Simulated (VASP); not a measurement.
# Al16GeN15 (a cell with a defect) in VASP: a series of runs

The runs below take Al16GeN15 (a cell with a defect) through single point, relaxation of the atoms, with PBE.

Everything below comes from runs of VASP 6.6.1. Logs are shortened: lines on timing, memory, paths and dates and some standing lists are left out, and cuts for length are marked.

### 1 The cell of the first run

The cell holds a defect, 32 atoms: a = 6.260 Å, b = 6.260 Å, c = 10.035 Å, α = 90.00°, β = 90.00°, γ = 120.00°.

### 2 Single point, PBE, collinear spin

INCAR

```
ALGO = Normal ; EDIFF = 1E-6
ENCUT = 520 ; GGA = PE
GGA_COMPAT = F ; ISIF = 2
ISMEAR = -1 ; ISPIN = 2
LASPH = T ; LCHARG = T
LELF = T ; LORBIT = 11
LREAL = Auto ; LVHAR = T
LWAVE = F ; MAGMOM = 0 0 0 0 0 0.01 0 0 0 0.01 0 0 0 0.03 0 0 -0.01 0 0 0 0.14 0 0 0 0.14 0 0 0 0.02 0 0.01 0.2
NBANDS = 94 ; NELM = 200
NUPDOWN = 1.0 ; PREC = Accurate
SIGMA = 0.01
```

KPOINTS

```
k-points
0
Gamma
  1 1 1
```

POSCAR

```
Al16GeN15
1.0
    6.2595139128      0.0000000578      0.0000000000
   -3.1297570064      5.4208980350      0.0000000000
    0.0000000000      0.0000000000     10.0348065929
Al N Ge
16 15 1
Direct
    0.3365974969      0.1641300680      0.2508872211
    0.1654214354      0.3351039628      0.4996379740
    0.3300501695      0.1704077432      0.7566114145
    0.1671075624      0.3329065836      1.0076988138
    0.3377561039      0.6707872859      0.2510672104
    0.1976745382      0.8596131266      0.5157978162
    0.3295551795      0.6598556623      0.7563798557
    0.1767633944      0.8373221349      0.9924227165
    0.8298035288      0.1629139375      0.2509801195
    0.6415500797      0.3033968960      0.5156702751
    0.8403897577      0.1706854962      0.7564860025
    0.6628289466      0.3235369761      0.9924838078
    0.8387342819      0.6620282557      0.1982992076
    0.6486042192      0.8519611228      0.5208869146
    0.8337435705      0.6667873591      0.7483720423
    0.6638208464      0.8362304949      0.9943100494
    0.3305795285      0.1705659367      0.4410899601
    0.1687351764      0.3319418493      0.1963459980
    0.3291880173      0.1709876124      0.9407716558
    0.1675620216      0.3323121789      0.6897602151
    0.3317729273      0.6746934330      0.4438784968
    0.1855237155      0.8385580052      0.1767993643
    0.3297908521      0.6596088213      0.9407371748
    0.1761770902      0.8369102707      0.7024272392
    0.8257793510      0.1684882409      0.4437520351
    0.6621257815      0.3154032747      0.1768674652
    0.8402059283      0.1701574900      0.9408742846
    0.6636194745      0.3241888841      0.7024194396
    0.6653190574      0.8352986270      0.1810346160
    0.8330607386      0.6671099556      0.9428432072
    0.6640334863      0.8361281826      0.7043379302
    0.8317062490      0.6696643654      0.4199801895
```

Potentials or basis: VASP PAW PBE potentials, release 64 (Al, N, Ge_d).

Command:

```bash
cat potpaw_PBE.64/Al/POTCAR potpaw_PBE.64/N/POTCAR potpaw_PBE.64/Ge_d/POTCAR > POTCAR
mpirun -np 1 vasp_gam > vasp.out
```

OUTCAR:

```text
EDIFF = 1E-6
   ENCUT = 520
   GGA = PE
   ISIF = 2
   ISMEAR = -1
   ISPIN = 2
   LASPH = T
   LORBIT = 11
   LREAL = Auto
   NELM = 200
   NUPDOWN = 1.0
   PREC = Accurate

 ion  position               nearest neighbor table
   1  0.337  0.164  0.251-  18 1.90  17 1.91  26 1.92  22 1.92   4 3.05   9 3.09   5 3.09   2 3.11
                             6 3.13  10 3.13  12 3.14   8 3.14   5 3.17   9 3.17  13 3.17  13 3.17
   2  0.165  0.335  0.500-  17 1.88  20 1.91  21 1.92  25 1.92   6 3.09   5 3.09   9 3.09  10 3.09
                             1 3.11   7 3.12  11 3.12   3 3.14  14 3.14  14 3.14  10 3.19   6 3.19
   3  0.330  0.170  0.757-  19 1.85  20 1.88  24 1.89  28 1.89   6 2.95  10 2.95  12 2.98   8 2.98
                             7 3.07  11 3.07   4 3.08  15 3.13  15 3.13   2 3.14  11 3.19   7 3.19
   4  0.167  0.333  0.008-  19 1.88  18 1.89  23 1.89  27 1.89   9 3.05   1 3.05   5 3.05   3 3.08
                            11 3.08   7 3.08  12 3.13   8 3.13  16 3.13  16 3.13  12 3.14   8 3.14
   5  0.338  0.671  0.251-  22 1.89  29 1.91  18 1.92  21 1.94   4 3.05   9 3.08   2 3.09   1 3.09
                            16 3.12  13 3.14   8 3.14   1 3.17   9 3.18  14 3.19   6 3.20  13 3.21
   6  0.198  0.860  0.516-  17 1.85  24 1.88  21 1.88  32 2.21  10 2.78  14 2.85   3 2.95   7 3.02
                            15 3.06   2 3.09   1 3.13   2 3.19   5 3.20
   7  0.330  0.660  0.756-  23 1.85  24 1.87  31 1.89  20 1.90  14 2.94   8 2.97  16 3.00   6 3.02
                            11 3.06   3 3.07   4 3.08   2 3.12  15 3.13  15 3.14   3 3.19  11 3.20
   8  0.177  0.837  0.992-  22 1.85  23 1.87  19 1.88  30 1.93  13 2.76   7 2.97   3 2.98  12 3.04
                            16 3.05  15 3.07   4 3.13   4 3.14   1 3.14   5 3.14  16 3.21  12 3.22
   9  0.830  0.163  0.251-  26 1.89  29 1.91  18 1.92  25 1.94   4 3.05   5 3.08   2 3.09   1 3.09
                            16 3.13  13 3.14  12 3.14   1 3.17   5 3.18  14 3.19  10 3.20  13 3.21
  10  0.642  0.303  0.516-  17 1.85  28 1.88  25 1.88  32 2.21   6 2.78  14 2.85   3 2.95  11 3.02
                            15 3.06   2 3.09   1 3.13   2 3.19   9 3.20
  11  0.840  0.171  0.756-  27 1.85  28 1.87  31 1.89  20 1.90  14 2.94  12 2.97  16 3.00  10 3.02
                             7 3.06   3 3.07   4 3.08   2 3.12  15 3.13  15 3.13   3 3.19   7 3.20
  12  0.663  0.324  0.992-  26 1.85  27 1.87  19 1.88  30 1.93  13 2.76  11 2.97   3 2.98   8 3.04
                            16 3.05  15 3.08   4 3.13   4 3.14   1 3.14   9 3.14  16 3.21   8 3.22
  13  0.839  0.662  0.198-  29 1.89  26 1.89  22 1.89  32 2.23  30 2.56   8 2.76  12 2.76  16 2.79
                             9 3.14   5 3.14   1 3.17   1 3.17   9 3.21   5 3.21
  14  0.649  0.852  0.521-  31 1.85  25 1.89  21 1.89  32 2.22   6 2.85  10 2.85  11 2.94   7 2.94
                            15 3.04   2 3.14   2 3.14   5 3.19   9 3.19
  15  0.834  0.667  0.748-  31 1.89  24 1.91  28 1.91  30 1.95  14 3.04  10 3.06   6 3.06   8 3.07
                            12 3.08  16 3.08   7 3.13  11 3.13   3 3.13   3 3.13  11 3.13   7 3.14
  16  0.664  0.836  0.994-  29 1.87  27 1.89  23 1.89  30 1.91  13 2.79  11 3.00   7 3.00   8 3.05
                            12 3.05  15 3.08   5 3.12   9 3.13   4 3.13   4 3.13  12 3.21   8 3.21
  17  0.331  0.171  0.441-  10 1.85   6 1.85   2 1.88   1 1.91
[... 261 lines left out ...]
      1     -14.6934      1.00000
      2     -14.6405      1.00000
      3     -14.5922      1.00000
      4     -14.4417      1.00000
      5     -14.4250      1.00000
      6      -8.8586      1.00000
[... 72 lines left out ...]
     79      11.9474      0.00000
     80      12.0857      0.00000
 Fermi energy:         9.2201619295

 spin component 2

 k-point     1 :       0.0000    0.0000    0.0000
  band No.  band energies     occupation
      1     -14.5797      1.00000
      2     -14.5467      1.00000
      3     -14.5084      1.00000
      4     -14.4252      1.00000
      5     -14.4134      1.00000
      6      -8.8407      1.00000
[... 72 lines left out ...]
     79      12.0217      0.00000
     80      12.1053      0.00000
 [bands above 80 left out]

------------------------ aborting loop because EDIFF is reached ----------------------------------------

  FORCE on cell =-STRESS in cart. coord.  units (eV):
  Direction    XX          YY          ZZ          XY          YZ          ZX
  --------------------------------------------------------------------------------------
  -------------------------------------------------------------------------------------
  Total       30.9993713     33.9298844     11.8093251      2.4835514      0.6590486     -1.1372231
  in kB      145.8621505    159.6511700     55.5667254     11.6859191      3.1010385     -5.3510054
  external PRESSURE =     120.3600153 kB  Pullay stress =       0.0000000 kB

 VOLUME and BASIS-vectors are now :
 -----------------------------------------------------------------------------
  energy-cutoff  :      520.00
  volume of cell :      340.50
      direct lattice vectors                 reciprocal lattice vectors
     6.259513913  0.000000058  0.000000000     0.159756813  0.092235641  0.000000000
    -3.129757006  5.420898035  0.000000000    -0.000000002  0.184471279  0.000000000
     0.000000000  0.000000000 10.034806593     0.000000000  0.000000000  0.099653141

 POSITION                                       TOTAL-FORCE (eV/Angst)
 -----------------------------------------------------------------------------------
      1.59325      0.88973      2.51760         0.179406     -0.106996     -0.673956
     -0.01334      1.81656      5.01377        -0.166733      0.084445     -0.314785
      1.53262      0.92376      7.59245         0.282722     -0.160269     -0.337446
      0.00410      1.80465      0.07726        -0.106486      0.064822     -0.684010
      0.01479      3.63627      2.51941         0.197200      0.045521     -0.699818
     -1.45303      4.65988      5.17593        -0.131712      0.178173     -0.396197
[... 24 lines left out ...]
      1.53965      4.53257      7.06789        -0.117031      0.070571      0.494922
      3.11019      3.63018      4.21442         0.211081     -0.128199     -0.246552
 -----------------------------------------------------------------------------------
    total drift:                                0.009953      0.002683      0.018604

  FREE ENERGIE OF THE ION-ELECTRON SYSTEM (eV)
  ---------------------------------------------------
  free  energy   TOTEN  =      -215.1866442535 eV

  energy  without entropy=     -215.1866411995  energy(sigma->0) =     -215.18664273

 total charge

# of ion       s       p       d       tot
------------------------------------------
    1        0.338   0.425   0.000   0.763
    2        0.331   0.431   0.000   0.762
    3        0.348   0.462   0.000   0.811
    4        0.344   0.445   0.000   0.789
    5        0.338   0.425   0.000   0.763
    6        0.375   0.497   0.000   0.873
[... 24 lines left out ...]
   31        1.202   2.701   0.000   3.903
   32        1.167   1.847   9.989  13.004
--------------------------------------------------
tot         24.723  49.486   9.989  84.198

 magnetization (x)

# of ion       s       p       d       tot
------------------------------------------
    1        0.000   0.000   0.000   0.000
    2       -0.001  -0.001   0.000  -0.002
    3        0.001   0.000   0.000   0.001
    4       -0.000   0.000   0.000   0.000
    5       -0.000  -0.001   0.000  -0.001
    6        0.000   0.010   0.000   0.010
[... 24 lines left out ...]
   31        0.000   0.005   0.000   0.005
   32        0.007   0.330   0.009   0.346
--------------------------------------------------
tot          0.021   0.651   0.009   0.682
```

Run time: 5.4 min. Hardware: 1 thread of Intel Xeon 8481C, shared host; peak memory 0.56 GiB.

Results:

| Quantity | Value |
| --- | --- |
| Free energy | -215.1866 eV |
| Pressure | 12.0 GPa |
| Largest force | 1.163 eV/Å |
| Net moment | 1.00 μB per cell |
| Site moments | Al +0.00, -0.00, +0.01, +0.05 (each value once); N -0.01, -0.00, +0.00, +0.12, +0.01 (each value once); Ge +0.35 μB |
| Valence electrons inside the program's atomic spheres | Al 0.76, 0.81, 0.79, 0.87, 0.80, 0.82, 0.85, 0.75 (each value once); N 3.92, 3.87, 3.91, 3.88, 3.89, 3.85, 3.90 (each value once); Ge 13.00 |

Forces on the atoms (eV/Å):
```
Al   0.179 -0.107 -0.674
Al  -0.167  0.084 -0.315
Al   0.283 -0.160 -0.337
Al  -0.106  0.065 -0.684
Al   0.197  0.046 -0.700
Al  -0.132  0.178 -0.396
Al   0.083  0.078 -0.334
Al  -0.010  0.134 -0.364
Al   0.062 -0.197 -0.690
Al  -0.212  0.023 -0.395
Al  -0.035 -0.121 -0.337
Al  -0.120 -0.056 -0.362
Al  -0.076  0.047 -0.262
Al  -0.369  0.214 -0.457
Al   0.198 -0.126 -0.384
Al  -0.249  0.139 -0.279
N    0.612 -0.350  0.924
N   -0.241  0.131  1.014
N    0.086 -0.047  0.347
N   -0.170  0.121  0.018
N    0.277  0.013  0.637
N   -0.249 -0.003  0.321
N    0.203 -0.135  0.343
N   -0.208  0.130  0.557
N    0.111 -0.235  0.638
N   -0.120  0.203  0.316
N    0.232 -0.097  0.335
N   -0.231  0.128  0.551
N   -0.162  0.087  0.075
N    0.241 -0.130  0.645
N   -0.117  0.071  0.495
Ge   0.211 -0.128 -0.247
```

Stress tensor (GPa, compression positive):
```
14.59  1.17 -0.54
 1.17 15.97  0.31
-0.54  0.31  5.56
```

Caveat: the k points lie up to 1.16 Å⁻¹ apart, too coarse for converged energies, forces and pressures; the total moment is fixed, so each spin has its own Fermi level and the state may be an excited one.

### 3 Single point, PBE, collinear spin

INCAR

```
SYSTEM = Al16GeN15
ALGO = Normal ; EDIFF = 1E-6
ENCUT = 520 ; GGA = PE
GGA_COMPAT = .FALSE. ; ISIF = 2
ISMEAR = -1 ; ISPIN = 2
LASPH = .TRUE. ; LCHARG = .FALSE.
LORBIT = 11 ; LREAL = Auto
LWAVE = .FALSE. ; MAGMOM = 0 0 0 0 0 0.03 0 0 0 0.03 0 0 0 0.03 0 0 0.17 0 0 0 0.18 0.02 0 0.01 0.18 0.02 0 0.01 0.02 0 0.01 0.42
NBANDS = 94 ; NELECT = 136.0
NELM = 200 ; NUPDOWN = 2.0
PREC = Accurate ; SIGMA = 0.01
```

KPOINTS

```
k-points
0
G
  1 1 1
  0 0 0
```

POSCAR

```
Al16GeN15
1.0
    6.2595139128      0.0000000578      0.0000000000
   -3.1297570064      5.4208980350      0.0000000000
    0.0000000000      0.0000000000     10.0348065929
Al N Ge
16 15 1
Direct
    0.3337642467      0.1638082990      0.2520902712
    0.1664767936      0.3339137501      0.5005652741
    0.3305119121      0.1699033013      0.7549269742
    0.1666394031      0.3322034108      1.0064670129
    0.3351141506      0.6665917573      0.2519667262
    0.2003597089      0.8590677515      0.5146860862
    0.3302173481      0.6585777872      0.7540870312
    0.1821499136      0.8396818706      0.9927735668
    0.8319121851      0.1637041436      0.2517012513
    0.6429225605      0.3014726533      0.5135778533
    0.8411611197      0.1690783755      0.7538778633
    0.6583471059      0.3152432606      0.9924070739
    0.8337287085      0.6608970694      0.1765074604
    0.6480554370      0.8525309039      0.5168069294
    0.8348827787      0.6652819182      0.7544120420
    0.6601483979      0.8386992850      0.9939204821
    0.3316234202      0.1700672999      0.4411951858
    0.1677967748      0.3308659657      0.1950846861
    0.3285816767      0.1695384485      0.9400892119
    0.1682518784      0.3314307409      0.6895908687
    0.3319097768      0.6720145051      0.4436973526
    0.1811258245      0.8356151165      0.1807072881
    0.3300305146      0.6601804609      0.9395008702
    0.1729447586      0.8344810433      0.7009943045
    0.8284697712      0.1682979798      0.4434839751
    0.6601633839      0.3142998149      0.1798013011
    0.8388453060      0.1687164769      0.9392982303
    0.6664598019      0.3277513045      0.7004036399
    0.6640493078      0.8348847889      0.1831620807
    0.8321811322      0.6656466170      0.9516025020
    0.6675067969      0.8314577121      0.7002123314
    0.8356217930      0.6682867958      0.4101638338
```

Potentials or basis: VASP PAW PBE potentials, release 64 (Al, N, Ge_d).

Command:

```bash
cat potpaw_PBE.64/Al/POTCAR potpaw_PBE.64/N/POTCAR potpaw_PBE.64/Ge_d/POTCAR > POTCAR
mpirun -np 1 vasp_gam > vasp.out
```

Wall time 2 min (1 thread of Intel Xeon (Emerald Rapids), shared host); peak memory 0.56 GiB.

Results (log left out):

```yaml
Free_energy: -224.1399 eV
Largest_force: 2.245 eV/Å
Net_moment: 2.00 μB per cell
Site_moments: Al -0.00, +0.00, +0.04, +0.05, -0.01 (each value once); N +0.15, -0.00, +0.00, +0.16, +0.02, +0.01 (each value once); Ge +0.69 μB
Valence_electrons_inside_the_program's_atomic_spheres: Al 0.76, 0.80, 0.78, 0.85, 0.79, 0.74 (each value once); N 3.90, 3.87, 3.91, 3.89, 3.86, 3.88, 3.84 (each value once); Ge 12.79
```

Forces on the atoms (eV/Å):
```
Al   0.397 -0.271 -1.785
Al  -0.579  0.351  0.081
Al   0.269 -0.143  0.027
Al  -0.117  0.072 -0.776
Al   0.103  0.327 -1.276
Al   0.607 -0.489  0.950
Al   0.208  0.150 -0.081
Al   0.013  0.129 -0.036
Al  -0.196 -0.277 -1.261
Al   0.702 -0.261  0.989
Al  -0.054 -0.239 -0.080
Al  -0.122 -0.053 -0.082
Al   0.161  0.006  1.107
Al  -0.057  0.001  0.282
Al   0.048 -0.047 -0.508
Al  -0.288  0.162 -0.082
N    0.003 -0.017  0.604
N   -0.151  0.095  1.315
N    0.069 -0.035  0.088
N   -0.131  0.076 -0.274
N    0.125 -0.116  0.585
N   -0.021  0.292 -0.046
N    0.163 -0.227  0.146
N   -0.083  0.275  0.279
N    0.144 -0.040  0.562
N   -0.214 -0.073  0.017
N    0.286 -0.042  0.141
N   -0.304 -0.097  0.262
N   -0.480  0.240 -0.238
N    0.245 -0.143  0.749
N   -0.414  0.273  0.558
Ge  -0.330  0.120 -2.217
```

Caveat: the k points lie up to 1.16 Å⁻¹ apart, too coarse for converged energies, forces and pressures; the cell carries a net charge on a neutralising background, which shifts energy and pressure; the cell is charged against a uniform background, so pressure and absolute levels hang on convention; the total moment is fixed, so each spin has its own Fermi level and the state may be an excited one.

[end of part 1 of 2]
